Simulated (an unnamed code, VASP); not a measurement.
One calculation of GaN, two programs

POSCAR

```
GaN
1.0
    2.9806400000      0.0000000000      0.0000000000
   -1.4903200000      2.5813100000      0.0000000000
    0.0000000000      0.0000000000      2.6833700000
Ga N
1 1
Direct
    0.6666700000      0.3333300000      0.5000000000
    0.0000000000      0.0000000000      0.0000000000
```

INCAR.step1

```
SYSTEM = GaN
  PREC = Accurate
  ENCUT = 520
  EDIFF = 1E-5
  ISMEAR = -1
  SIGMA = 0.05
  LREAL = .False.
  LASPH = .True.
  NELM = 60
  ALGO = Normal
  ISIF = 2
  LWAVE = .True.
  LCHARG = .False.
  NBANDS = 16
  GGA = PE
```

File INCAR.step2:

```
SYSTEM = GaN
  PREC = Accurate
  ENCUT = 520
  EDIFF = 1E-7
  ISMEAR = -1
  SIGMA = 0.05
  LREAL = .False.
  LASPH = .True.
  NELM = 60
  ALGO = Normal
  ISIF = 2
  LWAVE = .False.
  LCHARG = .False.
  GGA = PS
  LHFCALC = .True.
  AEXX = 0.25
  HFSCREEN = 0.207
  PRECFOCK = Normal
  NBANDS = 16
  ISTART = 1
```

KPOINTS

```
regular mesh
0
Gamma
  5 5 5
  0 0 0
```

Contents of input:

```
crystal:
  lattice:
    - [2.98064, 0.0, 0.0]
    - [-1.49032, 2.58131, 0.0]
    - [0.0, 0.0, 2.68337]
  atoms:
    - { symbol: Ga, position: [0.66667, 0.33333, 0.5] }
    - { symbol: "N", position: [0.0, 0.0, 0.0] }
hamiltonian:
  xc:
    exchange: hjs_pbesol
    correlation: pbesol
    exx: { coeff: 0.25, omega: 0.207 }
  pseudopotentials: { kind: paw }
kpoints:
  mp_grid: { grid: [5, 5, 5] }
  band_path:
    path:
      - [[0.0, 0.0, 0.0], [0.5, 0.0, 0.0], [0.3333333333, 0.3333333333, 0.0], [0.0, 0.0, 0.0], [0.0, 0.0, 0.5], [0.5, 0.0, 0.5], [0.3333333333, 0.3333333333, 0.5], [0.0, 0.0, 0.5]]
      - [[0.5, 0.0, 0.5], [0.5, 0.0, 0.0]]
      - [[0.3333333333, 0.3333333333, 0.0], [0.3333333333, 0.3333333333, 0.5]]
    npoints: 4
scf:
  occupations: { method: fermi_dirac, width: 0.05 }
  n_extra_bands: 6
output:
  forces: true
  stress: true
  eigenvalues: true
  fatbands: false
```

Alike in both runs: functional PBEsol-based screened hybrid with a share of 0.25 of exact exchange and HFSCREEN = 0.207; k mesh 5 × 5 × 5; occupations fermi-dirac, width 0.05 eV; no spin polarisation.

```csv
,VASP,unnamed code
version,VASP 6.6.1,unnamed code
potentials or method,"VASP PAW PBE potentials, release 64 (Ga_d, N)",unnamed-code PAW
plane-wave cutoff (eV),520,420
valence electrons in the cell,18,18
task,single point,band structure
```

```csv
,VASP,unnamed code,unnamed code less VASP
pressure (GPa),-14.2,-14.8,-0.59
"traceless stress, the component that is largest in VASP (GPa)",-0.11,-0.14,-0.032
```

VASP's potentials were made for PBE, not for PBEsol-based screened hybrid.

The k mesh is coarse, so the values compare programs but aren't converged.

How long it took:

- unnamed code: 25 s of wall time on 1 NVIDIA H100 GPU, with 2 threads of an AMD EPYC 7R13 (Zen 3).

Each run was timed once on a host shared with other jobs, which can slow it. A run may also have computed things that aren't shown. The unnamed code was a development build.
